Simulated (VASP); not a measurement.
A run of VASP 6.6.1 is set up as follows.

File INCAR:

```
SYSTEM = Ni
PREC = Accurate
ENCUT = 520
EDIFF = 1E-8
ISMEAR = -1
SIGMA = 0.08
LREAL = .False.
LASPH = .True.
NELM = 150
ALGO = Normal
ISIF = 2
LWAVE = .False.
LCHARG = .False.
ISPIN = 2
MAGMOM = 1.5
LORBIT = 11
LMAXMIX = 4
GGA = PE
LEFG = .True.
NBANDS = 15
```

KPOINTS

```
Automatic mesh
0
Gamma
  18 18 18
  0 0 0
```

POSCAR

```
Ni
1.0
    0.0000000000      1.7596012552      1.7596012552
    1.7596012552      0.0000000000      1.7596012552
    1.7596012552      1.7596012552      0.0000000000
Ni
1
Direct
    0.0000000000      0.0000000000      0.0000000000
```

Potentials or basis: VASP PAW PBE potentials, release 64 (Ni).

Launch:

```sh
$ cat potpaw_PBE.64/Ni/POTCAR > POTCAR
$ mpirun -np 1 vasp_std > vasp.out
```

**Question.** Estimate the site moments.

**Answer.** Ni +0.63 μB.

**Question.** What does it give for the pressure?

**Answer.** 0.0 GPa.

**Question.** Predict the net moment.

**Answer.** 0.62 μB per cell.

Caveat: without QUAD_EFG the Cq values of the log hold for a quadrupole moment of 1 mb, not for the nuclei.

Time and hardware: the VASP run behind this took 48 s on one MPI rank of Intel Xeon Platinum 8559C (Emerald Rapids). The host was shared, so the time is rough.
